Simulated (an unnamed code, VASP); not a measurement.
One calculation of BN, two programs

File INCAR:

```
SYSTEM = BN
  PREC = Accurate
  ENCUT = 520
  EDIFF = 1E-7
  ISMEAR = 0
  SIGMA = 0.05
  LREAL = .FALSE.
  LASPH = .TRUE.
  NELM = 80
  ALGO = Normal
  ISIF = 2
  LWAVE = .FALSE.
  LCHARG = .TRUE.
  LELF = .TRUE.
  LVHAR = .TRUE.
  NBANDS = 16
```

The input KPOINTS:

```
regular mesh
0
G
  12 12 4
  0 0 0
```

File POSCAR:

```
BN
1.0
    2.4648053352      0.0000000000      0.0000000000
   -1.2324026676      2.1345840357      0.0000000000
    0.0000000000      0.0000000000      5.9847938344
B N
2 2
Direct
    0.3333333333      0.6666666667      0.2500000000
    0.6666666667      0.3333333333      0.7500000000
    0.3333333333      0.6666666667      0.7500000000
    0.6666666667      0.3333333333      0.2500000000
```

Input for the unnamed code:

```yaml
crystal:
  lattice:
    - [2.4648053352, 0.0, 0.0]
    - [-1.2324026676, 2.1345840357, 0.0]
    - [0.0, 0.0, 5.9847938344]
  atoms:
    - { symbol: B, position: [0.3333333333, 0.6666666667, 0.25] }
    - { symbol: B, position: [0.6666666667, 0.3333333333, 0.75] }
    - { symbol: "N", position: [0.3333333333, 0.6666666667, 0.75] }
    - { symbol: "N", position: [0.6666666667, 0.3333333333, 0.25] }
basis:
  ecutwfc: 520.0
kpoints:
  mp_grid: { grid: [12, 12, 4] }
hamiltonian:
  xc: lda
  pseudopotentials: { kind: paw, paw: { folder: soft_1 } }
scf:
  occupations: { method: gaussian, width: 0.05 }
output:
  forces: true
  stress: true
  eigenvalues: true
```

Alike in both runs: task single point; functional LDA; k mesh 12 × 12 × 4; occupations gaussian, width 0.05 eV; no spin polarisation.

```csv
,VASP,unnamed code
version,VASP 6.6.1,unnamed code
potentials or method,"VASP PAW LDA potentials, release 64 (B, N), cutoff 520 eV","scalar-relativistic, plane waves, PAW"
valence electrons in the cell,16,16
```

|  | VASP | unnamed code | unnamed code less VASP |
| --- | --- | --- | --- |
| gap on the k mesh at the Fermi level (eV) | 3.95 | 3.96 | +0.012 |
| least direct gap on the mesh (eV) | 4.27 | 4.28 | +0.012 |
| pressure (GPa) | 10.4 | 9.7 | -0.70 |
| traceless stress, the component that is largest in VASP (GPa) | -6.63 | -5.75 | +0.877 |

LDA's correlation is that of Perdew and Zunger in VASP and of Perdew and Wang (1992) in the unnamed code.

Run times:

|  | unnamed code | VASP |
| --- | --- | --- |
| wall time | 1.2 s | not given |
| run on | 1 thread | 1 core |
| processor | Intel Xeon 6975P-C (Granite Rapids) | Intel Xeon 6975P-C (Granite Rapids) |
| launch command | `dft run input.yaml --threads 1 --pin off --max-ram 2048MiB --backend cpu --events-out ev --progress --plain --runs-dir out` | `mpirun -np 1 vasp_std > vasp.out` |

Each time is that of a single run on a host shared with other jobs, which can slow it. A run may also have computed things that aren't shown. The unnamed code was a development build.
